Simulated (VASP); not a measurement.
# MgCd2Se3 (P-3m1) in VASP: relaxation of cell and atoms with PBE

Aim: the relaxation of cell and atoms of MgCd2Se3 with PBE.

Program: VASP 6.6.1. These are calculated values, not measurements. Logs are shortened: lines on timing, memory, paths and dates and some standing lists are left out, and cuts for length are marked.

**1. The cell of the first run**

Symmetry: P-3m1, No. 164, trigonal system. The conventional cell has a = 4.012 Å, b = 4.012 Å, c = 9.813 Å, α = 90.00°, β = 90.00°, γ = 120.00°. Within 3.7 Å of Mg (site symmetry -3m) lie 6 Se at 2.78 Å. Cd (site symmetry 3m) has 6 Se at 2.86 Å within 3.8 Å. Se (site symmetry -3m) has 6 Cd at 2.86 Å within 3.8 Å. Within 3.7 Å of Se (site symmetry 3m) lie 3 Mg at 2.78 Å and 3 Cd at 2.86 Å.

**2. Relaxation of cell and atoms, PBE**

Contents of INCAR:

```
SYSTEM = MgCd2Se3
ALGO = Normal
EDIFF = 1E-7
EDIFFG = -0.01
ENCUT = 600
GGA = PE
IBRION = 2
ISIF = 3
ISMEAR = 0
LASPH = .True.
LCHARG = .False.
LREAL = .False.
LWAVE = .False.
NELM = 100
NSW = 100
PREC = Accurate
SIGMA = 0.01
```

Contents of KPOINTS:

```
k-points
0
Gamma
  12 12 4
  0 0 0
```

Contents of POSCAR:

```
MgCd2Se3
1.0
    4.0120776865      0.0000000000      0.0000000000
   -2.0060388433      3.4745611985      0.0000000000
    0.0000000000      0.0000000000      9.8125152496
Mg Cd Se
1 2 3
Direct
    0.0000000000      0.0000000000      0.0000000000
    0.3333333333      0.6666666667      0.6707330771
    0.6666666667      0.3333333333      0.3292669229
    0.0000000000      0.0000000000      0.5000000000
    0.3333333333      0.6666666667      0.1575153389
    0.6666666667      0.3333333333      0.8424846611
```

Potentials or basis: VASP PAW PBE potentials, release 64 (Mg, Cd, Se).

Launch:

```console
cat potpaw_PBE.64/Mg/POTCAR potpaw_PBE.64/Cd/POTCAR potpaw_PBE.64/Se/POTCAR > POTCAR
mpirun -np 1 vasp_std > vasp.out
```

OUTCAR:

```text
SYSTEM = MgCd2Se3
   EDIFF = 1E-7
   EDIFFG = -0.01
   ENCUT = 600
   GGA = PE
   IBRION = 2
   ISIF = 3
   ISMEAR = 0
   LASPH = .True.
   LREAL = .False.
   NELM = 100
   NSW = 100
   PREC = Accurate

 ion  position               nearest neighbor table
   1  0.000  0.000  0.000-   5 2.78   6 2.78   6 2.78   5 2.78   6 2.78   5 2.78
   2  0.333  0.667  0.671-   4 2.86   4 2.86   4 2.86   6 2.86   6 2.86   6 2.86
   3  0.667  0.333  0.329-   4 2.86   4 2.86   4 2.86   5 2.86   5 2.86   5 2.86
   4  0.000  0.000  0.500-   2 2.86   3 2.86   3 2.86   2 2.86   3 2.86   2 2.86
   5  0.333  0.667  0.158-   1 2.78   1 2.78   1 2.78   3 2.86   3 2.86   3 2.86
   6  0.667  0.333  0.842-   1 2.78   1 2.78   1 2.78   2 2.86   2 2.86   2 2.86

  LATTYP: Found a hexagonal cell.
 ALAT       =     4.0120776865
 C/A-ratio  =     2.4457440798

  Lattice vectors:

 A1 = (   4.0120776865,   0.0000000000,   0.0000000000)
 A2 = (  -2.0060388433,   3.4745611985,   0.0000000000)
 A3 = (   0.0000000000,   0.0000000000,   9.8125152496)

Analysis of symmetry for initial positions (statically):
=====================================================================
 Subroutine PRICEL returns:
 Original cell was already a primitive cell.

 Routine SETGRP: Setting up the symmetry group for a
 hexagonal supercell.

 Subroutine GETGRP returns: Found 12 space group operations
 (whereof 12 operations were pure point group operations)
 out of a pool of 24 trial point group operations.

The static configuration has the point symmetry D_3d.

Analysis of symmetry for dynamics (positions and initial velocities):
=====================================================================
 Subroutine PRICEL returns:
 Original cell was already a primitive cell.

 Routine SETGRP: Setting up the symmetry group for a
 hexagonal supercell.

 Subroutine GETGRP returns: Found 12 space group operations
 (whereof 12 operations were pure point group operations)
 out of a pool of 24 trial point group operations.

The dynamic configuration has the point symmetry D_3d.

 Subroutine INISYM returns: Found 12 space group operations
 (whereof 12 operations are pure point group operations),
 and found     1 'primitive' translations

----------------------------------------------------------------------------------------

                                     Primitive cell

  volume of cell :     136.7885

  direct lattice vectors                    reciprocal lattice vectors
     4.012077686  0.000000000  0.000000000     0.249247417  0.143903063  0.000000000
    -2.006038843  3.474561199  0.000000000     0.000000000  0.287806127  0.000000000
     0.000000000  0.000000000  9.812515250     0.000000000  0.000000000  0.101910670

  length of vectors
     4.012077686  4.012077687  9.812515250     0.287806127  0.287806127  0.101910670

  position of ions in fractional coordinates (direct lattice)
     0.000000000  0.000000000  0.000000000
     0.333333333  0.666666667  0.670733077
     0.666666667  0.333333333  0.329266923
     0.000000000  0.000000000  0.500000000
     0.333333333  0.666666667  0.157515339
     0.666666667  0.333333333  0.842484661

  ion indices of the primitive-cell ions
   primitive index   ion index
                 1           1
                 2           2
                 3           3
                 4           4
                 5           5
                 6           6

----------------------------------------------------------------------------------------

 KPOINTS: k-points

Automatic generation of k-mesh.
 Grid dimensions read from file:
 generate k-points for:   12   12    4

 Generating k-lattice:

  Cartesian coordinates                     Fractional coordinates (reciprocal lattice)
     0.020770618  0.011991922  0.000000000     0.083333333  0.000000000  0.000000000
     0.000000000  0.023983844  0.000000000     0.000000000  0.083333333  0.000000000
     0.000000000  0.000000000  0.025477667     0.000000000  0.000000000  0.250000000

  Length of vectors
     0.023983844  0.023983844  0.025477667

  Shift w.r.t. Gamma in fractional coordinates (k-lattice)
     0.000000000  0.000000000  0.000000000

 Subroutine IBZKPT returns following result:
 ===========================================

 Found     69 irreducible k-points:

 Following reciprocal coordinates:
            Coordinates               Weight
  0.000000  0.000000  0.000000      1.000000
  0.083333  0.000000  0.000000      6.000000
  0.166667  0.000000  0.000000      6.000000
  0.250000  0.000000  0.000000      6.000000
  0.333333  0.000000  0.000000      6.000000
  0.416667  0.000000  0.000000      6.000000
[... 16 lines left out ...]
  0.166667  0.000000  0.250000      6.000000
  0.000000  0.166667  0.250000      6.000000
 [... further k-points ...]
   k-points           NKPTS =     69   k-points in BZ     NKDIM =     69   number of bands    NBANDS=     26
   number of dos      NEDOS =    301   number of ions     NIONS =      6
   total plane-waves  NPLWV =  81920
   dimension x,y,z NGX =    32 NGY =   32 NGZ =   80
   dimension x,y,z NGXF=    64 NGYF=   64 NGZF=  160
   ions per type =               1   2   3
   NGX,Y,Z   is equivalent  to a cutoff of  13.26, 13.26, 13.55 a.u.
   NGXF,Y,Z  is equivalent  to a cutoff of  26.52, 26.52, 27.11 a.u.
 SYSTEM =  MgCd2Se3
   PREC   = accura    normal or accurate (medium, high low for compatibility)
   ISTART =      0    job   : 0-new  1-cont  2-samecut
   ICHARG =      2    charge: 1-file 2-atom 10-const
   ISPIN  =      1    spin polarized calculation?
   LNONCOLLINEAR =      F non collinear calculations
   LSORBIT =      F    spin-orbit coupling
   LASPH  =      T    aspherical Exc in radial PAW
   ENCUT  =  600.0 eV  44.10 Ry    6.64 a.u.   8.01  8.01 19.60*2*pi/ulx,y,z
   NELM   =    100;   NELMIN=  2; NELMDL= -5     # of ELM steps
   EDIFF  = 0.1E-06   stopping-criterion for ELM
   LREAL  =      F    real-space projection
   EDIFFG = -.1E-01   stopping-criterion for IOM
   NSW    =    100    number of steps for IOM
   IBRION =      2    ionic relax: 0-MD 1-quasi-New 2-CG
   NFREE  =      1    steps in history (QN), initial steepest desc. (CG)
   ISIF   =      3    stress and relaxation
   ISYM   =      2    0-nonsym 1-usesym 2-fastsym
   POTIM  = 0.5000    time-step for ionic-motion
   TEBEG  =    0.0;   TEEND  =   0.0 temperature during run
   PSTRESS=    0.0 pullay stress
   NELECT =      44.0000    total number of electrons
   NUPDOWN=      -1.0000    fix difference up-down
   EMIN   =  10.00;   EMAX   =-10.00  energy-range for DOS
   EFERMI =   0.00;   METHOD = LEGACY
   ISMEAR =     0;   SIGMA  =   0.01  broadening in eV -4-tet -1-fermi 0-gaus
   EFERMI_NEDOS =   21; number of points for ismear=-14 and -15
   IALGO  =     38    algorithm
   IMIX   =      4    mixing-type and parameters
     AMIX     =   0.40;   BMIX     =  1.00
     AMIX_MAG =   1.60;   BMIX_MAG =  1.00
  volume/ion in A,a.u.               =      22.80       153.85
  Fermi-wavevector in a.u.,A,eV,Ry     =   1.121698  2.119701 17.118929  1.258206
  Thomas-Fermi vector in A             =   2.258353
   LORBIT       =      0    0 simple, 1 ext, 2 COOP (PROOUT), +10 PAW based schemes
   GGA     = PE    functional components
   LHFCALC =     F    Hartree Fock is set to
   AEXX    =    0.0000 exact exchange contribution
   IVDW    =     0    specifies the selected vdW correction
   LEPSILON=     F    determine dielectric tensor
   LRPA    =     F    only Hartree local field effects (RPA)
 conjugate gradient relaxation of ions
 non-spin polarized calculation
 Gauss-broadening in eV      SIGMA  =   0.01
  energy-cutoff  :      600.00
  volume of cell :      136.79
 maximum number of plane-waves:      4591
   NGX = 17   NGY = 17   NGZ = 39

--------------------------------------- Ionic step        1  -------------------------------------------

 number of electron      44.0000006 magnetization

 Free energy of the ion-electron system (eV)
  ---------------------------------------------------
  ext. energy  EPLUGINS =         0.00000000
  ---------------------------------------------------
  free energy    TOTEN  =       -17.82004784 eV

  energy without entropy =      -17.82004784  energy(sigma->0) =      -17.82004784

------------------------ aborting loop because EDIFF is reached ----------------------------------------

  FORCE on cell =-STRESS in cart. coord.  units (eV):
  Direction    XX          YY          ZZ          XY          YZ          ZX
  --------------------------------------------------------------------------------------
  -------------------------------------------------------------------------------------
  Total       -0.0209843     -0.0209843      0.0671787      0.0000000      0.0000000     -0.0000000
  in kB       -0.2457848     -0.2457848      0.7868515      0.0000000      0.0000000     -0.0000000
  external PRESSURE =       0.0984273 kB  Pullay stress =       0.0000000 kB

 VOLUME and BASIS-vectors are now :
 -----------------------------------------------------------------------------
  energy-cutoff  :      600.00
  volume of cell :      136.79
      direct lattice vectors                 reciprocal lattice vectors
     4.012077686  0.000000000  0.000000000     0.249247417  0.143903063  0.000000000
    -2.006038843  3.474561199  0.000000000     0.000000000  0.287806127  0.000000000
     0.000000000  0.000000000  9.812515250     0.000000000  0.000000000  0.101910670
[... 41 lines left out ...]
 POSITION                                       TOTAL-FORCE (eV/Angst)
 -----------------------------------------------------------------------------------
      4.01140      0.00000      9.81782        -0.000000      0.000000      0.000000
     -0.00000      2.31598      6.58419        -0.000000      0.000000     -0.008688
      2.00570      1.15799      3.23363         0.000000     -0.000000      0.008688
      4.01140      0.00000      4.90891        -0.000000      0.000000      0.000000
     -0.00000      2.31598      1.54497        -0.000000      0.000000     -0.018185
      2.00570      1.15799      8.27285         0.000000      0.000000      0.018185
 -----------------------------------------------------------------------------------
    total drift:                                0.000000      0.000000      0.000000

  FREE ENERGIE OF THE ION-ELECTRON SYSTEM (eV)
  ---------------------------------------------------
  free  energy   TOTEN  =       -17.8201807938 eV

  energy  without entropy=      -17.8201807938  energy(sigma->0) =      -17.82018079

--------------------------------------- Ionic step        3  -------------------------------------------

 number of electron      44.0000006 magnetization

 Free energy of the ion-electron system (eV)
  ---------------------------------------------------
  ext. energy  EPLUGINS =         0.00000000
  ---------------------------------------------------
  free energy    TOTEN  =       -17.82023644 eV

  energy without entropy =      -17.82023644  energy(sigma->0) =      -17.82023644

 E-fermi :   2.5477     XC(G=0):  -9.8031

 val. band max:        2.4671877891   @ k =   0.1667   0.1667   0.0000
 cond. band min:       2.6320635595   @ k =   0.5000   0.0000   0.0000
 fundamental gap:      0.1648757703
 Fermi energy:         2.5476957154

 k-point     1 :       0.0000    0.0000    0.0000
  band No.  band energies     occupation
      1     -10.3571      2.00000
      2      -9.7438      2.00000
      3      -9.6176      2.00000
      4      -5.5472      2.00000
      5      -5.5472      2.00000
      6      -5.4549      2.00000
[... 18 lines left out ...]
     25       5.8872      0.00000
     26       8.5025      0.00000
[... 644 lines left out ...]
      4      -5.5214      2.00000
      5      -5.4800      2.00000
      6      -5.4627      2.00000
[... 18 lines left out ...]
     25       6.7033      0.00000
     26       7.5768      0.00000

 [... further k-points ...]

------------------------ aborting loop because EDIFF is reached ----------------------------------------

  FORCE on cell =-STRESS in cart. coord.  units (eV):
  Direction    XX          YY          ZZ          XY          YZ          ZX
  --------------------------------------------------------------------------------------
  -------------------------------------------------------------------------------------
  Total       -0.0193583     -0.0193583     -0.0143772      0.0000000      0.0000000      0.0000000
  in kB       -0.2266395     -0.2266395     -0.1683223      0.0000000      0.0000000      0.0000000
  external PRESSURE =      -0.2072004 kB  Pullay stress =       0.0000000 kB

 VOLUME and BASIS-vectors are now :
 -----------------------------------------------------------------------------
  energy-cutoff  :      600.00
  volume of cell :      136.85
      direct lattice vectors                 reciprocal lattice vectors
     4.010592051  0.000000000 -0.000000000     0.249339745  0.143956369 -0.000000000
    -2.005296025  3.473274600 -0.000000000    -0.000000000  0.287912738  0.000000000
     0.000000000  0.000000000  9.824147432     0.000000000  0.000000000  0.101790003

 POSITION                                       TOTAL-FORCE (eV/Angst)
 -----------------------------------------------------------------------------------
     -0.00000      0.00000     -0.00000        -0.000000      0.000000      0.000000
     -0.00000      2.31552      6.58730         0.000000     -0.000000      0.004356
      2.00530      1.15776      3.23685        -0.000000      0.000000     -0.004356
      0.00000      0.00000      4.91207        -0.000000      0.000000      0.000000
     -0.00000      2.31552      1.54419        -0.000000     -0.000000     -0.003081
      2.00530      1.15776      8.27996         0.000000      0.000000      0.003081
 -----------------------------------------------------------------------------------
    total drift:                                0.000000      0.000000      0.000000

  FREE ENERGIE OF THE ION-ELECTRON SYSTEM (eV)
  ---------------------------------------------------
  free  energy   TOTEN  =       -17.8202364432 eV

  energy  without entropy=      -17.8202364432  energy(sigma->0) =      -17.82023644

 reached required accuracy - stopping structural energy minimisation
```

It took 6.4 min on 1 thread of Intel Xeon Platinum 8259CL at 2.50GHz (Skylake/Cascade Lake), shared host; peak memory 0.51 GiB.

What came out:

- Free energy: -17.8202 eV
- Relaxed volume: 22.81 Å³/atom
- Relaxed cell: a = 4.011 Å, b = 4.011 Å, c = 9.824 Å, α = 90.00°, β = 90.00°, γ = 120.00°
- Space group after relaxing (to 0.1 Å): P-3m1 (No. 164)
- Energy gained by relaxing: 0.0 meV/atom
- Ionic steps: 3
- Pressure after relaxing: 0.0 GPa
- Largest force after relaxing: 0.004 eV/Å
- Band gap on the k mesh: 0.16 eV (least direct gap 0.75 eV)

Forces in eV/Å, atoms in the order of the input:
```
Mg   0.000  0.000  0.000
Cd   0.000  0.000  0.004
Cd   0.000  0.000 -0.004
Se   0.000  0.000  0.000
Se   0.000  0.000 -0.003
Se   0.000  0.000  0.003
```

Step by step:
```tsv
step	energy change (eV)	largest force (eV/Å)	pressure (GPa)	volume (Å³)
1	0.0000	0.0308	0.01	136.79
2	-0.0001	0.0182	0.00	136.82
3	-0.0002	0.0044	-0.02	136.85
```

Final structure:
```
Mg Cd Se
1.0
     4.01059    0.00000    0.00000
    -2.00530    3.47327    0.00000
     0.00000    0.00000    9.82415
Mg Cd Se
1 2 3
Direct
  0.00000 0.00000 0.00000
  0.33333 0.66667 0.67052
  0.66667 0.33333 0.32948
  0.00000 0.00000 0.50000
  0.33333 0.66667 0.15718
  0.66667 0.33333 0.84282
```

Levels at points of the mesh, in eV from the valence-band top:
```tsv
k point	band 19	band 20	band 21	band 22	band 23	band 24	band 25	band 26
(0.00, 0.00, 0.00)	-0.40	-0.40	-0.01	-0.01	0.76	3.34	3.42	6.04
(0.50, 0.00, 0.00)	-1.47	-1.17	-0.89	-0.59	0.16	3.26	3.58	4.83
(0.00, 0.00, 0.50)	-0.25	-0.25	-0.08	-0.08	2.35	2.68	3.30	5.53
(0.50, 0.00, 0.50)	-1.61	-1.56	-0.18	-0.15	1.17	1.84	3.25	5.28
```

Caveat: semilocal functionals underestimate gaps, and a narrow one can read as zero. A k mesh can miss the band edges.
